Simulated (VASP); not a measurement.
Bi:

```xyz
1
Lattice="-1.9814 1.9814 1.9814 1.9814 -1.9814 1.9814 1.9814 1.9814 -1.9814" Properties=species:S:1:pos:R:3 pbc="T T T"
Bi    0.0000    0.0000    0.0000
```

This isn't the form of Bi at room conditions, which is rhombohedral.

| Quantity | Value |
| --- | --- |
| Program | VASP 6.6.1 |
| Task | relaxation of cell and atoms |
| Functional | PBEsol-based screened hybrid with 25 % exact exchange |
| Potentials or basis | VASP PAW PBE potentials, release 64 (Bi_d) |
| Cutoff | 500 eV |
| k mesh | 5 × 5 × 5 |
| Occupations | fermi-dirac, width 0.05 eV |
| Spin | no spin polarisation |

At the start: pressure -2.9 GPa; volume 31.12 Å³/atom.

**Question.** How do energy, volume and symmetry change on relaxing?

**Answer.** Over 4 steps the energy falls by 21.7 meV/atom and the volume is 29.18 Å³/atom (-6.2 %); space group Im-3m (No. 229, to 0.1 Å) before and after.

The path:
```csv
step,energy change (eV),largest force (eV/Å),pressure (GPa),volume (Å³)
1,0.0000,0.0000,-2.87,31.12
2,-0.0204,0.0000,1.00,28.67
3,-0.0217,0.0000,0.16,29.08
4,-0.0217,0.0000,-0.01,29.18
```

Final structure:
```xyz
1
Lattice="-1.9393 1.9393 1.9393 1.9393 -1.9393 1.9393 1.9393 1.9393 -1.9393" Properties=species:S:1:pos:R:3 pbc="T T T"
Bi    0.0000    0.0000    0.0000
```

Caveat: the k points lie up to 0.46 Å⁻¹ apart in the final cell, too coarse for converged energies and pressures of a metal; the PAW data sets were made with another functional, which shifts forces and pressure a little.

Time and hardware: the VASP run behind this took 9.6 min of wall time on 8 MPI ranks of Intel Xeon Platinum 8375C (Ice Lake). The command was `mpirun -np 8 vasp_std > vasp.out`. The host was shared with other jobs, which can slow a run.
